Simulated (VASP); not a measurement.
The system is Co.

```
Co
1.0
     2.28685    0.00000    0.00000
     0.00000    2.28685    0.00000
     0.00000    0.00000    2.28685
Co
1
Direct
  0.00000 0.00000 0.00000
```

| Quantity | Value |
| --- | --- |
| Program | VASP 6.6.1 |
| Task | relaxation of cell and atoms |
| Functional | BLYP |
| Potentials or basis | VASP PAW PBE potentials, release 64 (Co) |
| Cutoff | 600 eV |
| k mesh | 14 × 14 × 14 |
| Occupations | fermi-dirac, width 0.1 eV |
| Spin | no spin polarisation |

At the start: pressure 7.2 GPa; volume 11.96 Å³/atom.

Q: Where does the relaxation end?

A: Over 3 steps the energy falls by 10.8 meV/atom and the volume is 12.47 Å³/atom (+4.2 %); space group Pm-3m (No. 221, to 0.05 Å).

Step by step:
```
step  energy change (eV)  largest force (eV/Å)  pressure (GPa)  volume (Å³)
   1              0.0000                0.0000            7.16        11.96
   2             -0.0036                0.0000           -5.06        12.91
   3             -0.0108                0.0000           -0.03        12.47
```

Final structure:
```
Co
1.0
     2.31870    0.00000    0.00000
     0.00000    2.31870    0.00000
     0.00000    0.00000    2.31870
Co
1
Direct
  0.00000 0.00000 0.00000
```

Caveat: the PAW data sets were made with another functional, which shifts forces and pressure a little; the run has no spin polarisation.

Timing: the BLYP cell relaxation behind this needed 29 s (wall time) on one MPI rank of Intel Xeon Platinum 8559C (Emerald Rapids). The command was `mpirun -np 1 vasp_std > vasp.out`. The host was shared, so the time is rough.
